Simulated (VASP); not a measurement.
Set up this calculation in VASP 6.6.1, as the native input.

- Task: single point
- Functional: r2SCAN
- Potentials or basis: VASP PAW PBE potentials, release 64 (C)
- Cutoff: 580 eV
- k mesh: 18 × 18 × 1
- Occupations: gaussian, width 0.03 eV
- Spin: no spin polarisation
- Dipole correction: yes
- Further INCAR settings: ALGO = Normal; EDIFF = 1e-06; NBANDS = 11

System: C, a sheet with vacuum.

```xyz
2
Lattice="2.4556 0.0000 0.0000 -1.2278 2.1267 0.0000 0.0000 0.0000 23.8000" Properties=species:S:1:pos:R:3 pbc="T T T"
C     0.0000    1.4178    7.0000
C     1.2278    0.7089    7.0000
```

One way to write it, as run:

POSCAR

```
C
1.0
    2.4556490828      0.0000000000      0.0000000000
   -1.2278245414      2.1266544885      0.0000000000
    0.0000000000      0.0000000000     23.8000000000
C
2
Direct
    0.3333333333      0.6666666667      0.2941176471
    0.6666666667      0.3333333333      0.2941176471
```

INCAR.step1

```
SYSTEM = C
PREC = Accurate ; ENCUT = 580
ISMEAR = 0 ; SIGMA = 0.03
LREAL = .FALSE. ; LASPH = .TRUE.
NELM = 120 ; LDIPOL = .TRUE.
IDIPOL = 3 ; DIPOL = 0.5 0.5 0.294
NBANDS = 11 ; GGA = PE
ALGO = Normal ; EDIFF = 1E-5
LWAVE = .TRUE. ; LCHARG = .FALSE.
GGA_COMPAT = .FALSE. ; NELMDL = -8
```

INCAR.step2

```
SYSTEM = C
PREC = Accurate ; ENCUT = 580
EDIFF = 1E-6 ; ISMEAR = 0
SIGMA = 0.03 ; LREAL = .FALSE.
LASPH = .TRUE. ; NELM = 120
ALGO = Normal ; ISIF = 2
LWAVE = .FALSE. ; LCHARG = .FALSE.
LDIPOL = .TRUE. ; IDIPOL = 3
DIPOL = 0.5 0.5 0.294 ; METAGGA = R2SCAN
LMIXTAU = .TRUE. ; NBANDS = 11
ISTART = 1 ; GGA_COMPAT = .FALSE.
```

KPOINTS

```
regular mesh
0
G
  18 18 1
  0 0 0
```

Potentials or basis: VASP PAW PBE potentials, release 64 (C).

Run with:

```bash
$ cat potpaw_PBE.64/C/POTCAR > POTCAR
$ cp INCAR.step1 INCAR
$ mpirun -np 1 vasp_std > vasp.out
$ cp INCAR.step2 INCAR
$ mpirun -np 1 vasp_std > vasp.out
```

It gave:

```json
{
 "Band gap on the k mesh": "zero (filled and empty bands touch)"
}
```

Wall time 4.4 min on 1 thread of Intel(R) Xeon(R) Processor (Emerald Rapids), on a shared host, peak memory 0.29 GiB.
